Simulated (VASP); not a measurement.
# KF: relaxation of cell and atoms with PBE

Crystal: KF.

```
K F
1.0
     3.79724    0.00000    0.00000
    -1.89862    3.28851    0.00000
     0.00000    0.00000   12.86251
K F
4 4
Cartesian
  0.0000 2.1923 3.2156
  1.8986 1.0962 9.6469
  0.0000 0.0000 0.0000
  0.0000 0.0000 6.4313
  0.0000 2.1923 8.0155
  1.8986 1.0962 1.5842
  0.0000 2.1923 11.2783
  1.8986 1.0962 4.8470
```

The cell was generated, and may not be a known phase.

| Item | Value |
| --- | --- |
| Program | VASP 6.6.1 |
| Task | relaxation of cell and atoms |
| Functional | PBE |
| Potentials or basis | VASP PAW PBE potentials, release 64 (K_sv, F) |
| Cutoff | 600 eV |
| k mesh | 6 × 6 × 2 |
| Occupations | gaussian, width 0.02 eV |
| Spin | no spin polarisation |
| Dipole correction | no |
| Further INCAR settings | ALGO = Normal; EDIFF = 1e-07; IBRION = 2; EDIFFG = -0.01; NSW = 100; ISIF = 3 |

| Item | Value |
| --- | --- |
| Relaxed volume | 19.87 Å³/atom |
| Relaxed cell | a = 3.782 Å, b = 3.782 Å, c = 12.831 Å, α = 90.00°, β = 90.00°, γ = 120.00° |
| Space group after relaxing (to 0.1 Å) | P6_3/mmc (No. 194) |
| Energy gained by relaxing | 0.2 meV/atom |
| Ionic steps | 4 |
| Pressure after relaxing | 0.0 GPa |
| Largest force after relaxing | 0.007 eV/Å |
| Band gap on the k mesh | 5.73 eV |

Forces on the atoms (eV/Å):
```
K    0.000  0.000  0.000
K    0.000  0.000  0.000
K    0.000  0.000  0.000
K    0.000  0.000  0.000
F    0.000  0.000  0.007
F    0.000  0.000  0.007
F    0.000  0.000 -0.007
F    0.000  0.000 -0.007
```

Stress tensor (GPa, compression positive):
```
-0.02  0.00  0.00
 0.00 -0.02  0.00
 0.00  0.00  0.07
```

The path:
```tsv
step	energy change (eV)	largest force (eV/Å)	pressure (GPa)	volume (Å³)
1	0.0000	0.0083	-0.28	160.62
2	-0.0011	0.0077	-0.14	159.80
3	-0.0015	0.0069	0.05	158.75
4	-0.0015	0.0071	0.01	158.98
```

Final structure:
```cif
data_structure
_symmetry_space_group_name_H-M 'P 1'
_symmetry_Int_Tables_number 1
_cell_length_a 3.7825
_cell_length_b 3.7825
_cell_length_c 12.8308
_cell_angle_alpha 90.000
_cell_angle_beta 90.000
_cell_angle_gamma 120.000
_cell_volume 158.98
loop_
_atom_site_label
_atom_site_type_symbol
_atom_site_fract_x
_atom_site_fract_y
_atom_site_fract_z
_atom_site_occupancy
K1 K 0.33333 0.66667 0.25000 1
K2 K 0.66667 0.33333 0.75000 1
K3 K 0.00000 0.00000 0.00000 1
K4 K 0.00000 0.00000 0.50000 1
F1 F 0.33333 0.66667 0.62323 1
F2 F 0.66667 0.33333 0.12323 1
F3 F 0.33333 0.66667 0.87677 1
F4 F 0.66667 0.33333 0.37677 1
```

Levels at points of the mesh, in eV from the valence-band top:
```tsv
k point	band 28	band 29	band 30	band 31	band 32	band 33	band 34	band 35	band 36	band 37
(0.00, 0.00, 0.00)	-0.18	-0.18	-0.15	-0.15	0.00	5.73	6.92	7.29	8.50	9.67
(0.50, 0.00, 0.00)	-0.30	-0.27	-0.26	-0.17	-0.08	7.97	8.47	8.67	8.82	9.38
(0.00, 0.00, 0.50)	-0.16	-0.16	-0.16	-0.15	-0.15	6.11	6.11	8.15	8.15	9.82
(0.50, 0.00, 0.50)	-0.37	-0.20	-0.20	-0.15	-0.15	8.16	8.16	8.78	8.78	9.62
```

Wall time 3.1 min on 1 thread of AMD EPYC 9R45 96-Core Processor (Zen 5) (shared host), peak memory 0.32 GiB.

A k mesh can miss the band edges.
